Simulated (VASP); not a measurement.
A run of VASP 6.6.1 is set up as follows.

Contents of INCAR:

```
SYSTEM = Au
PREC = Accurate
ENCUT = 520
EDIFF = 1E-6
ISMEAR = -1
SIGMA = 0.08
LREAL = .False.
LASPH = .True.
NELM = 60
ALGO = Normal
ISIF = 2
LWAVE = .False.
LCHARG = .False.
GGA = PE
NBANDS = 12
```

Contents of KPOINTS:

```
Automatic mesh
0
Gamma
  12 12 12
  0 0 0
```

POSCAR

```
Au
1.0
    2.7201229306      0.0000000000      0.0000000000
    0.0000000000      2.7201229306      0.0000000000
    0.0000000000      0.0000000000      2.7201229306
Au
1
Direct
    0.0000000000      0.0000000000      0.0000000000
```

Potentials or basis: VASP PAW PBE potentials, release 64 (Au).

Run with:

```bash
$ cat potpaw_PBE.64/Au/POTCAR > POTCAR
$ mpirun -np 1 vasp_std > vasp.out
```

What does it give for the pressure?

3.3 GPa.

Timing: the PBE single point behind this needed 12 s on one MPI rank of Intel Xeon 8259CL. The host was shared with other jobs.
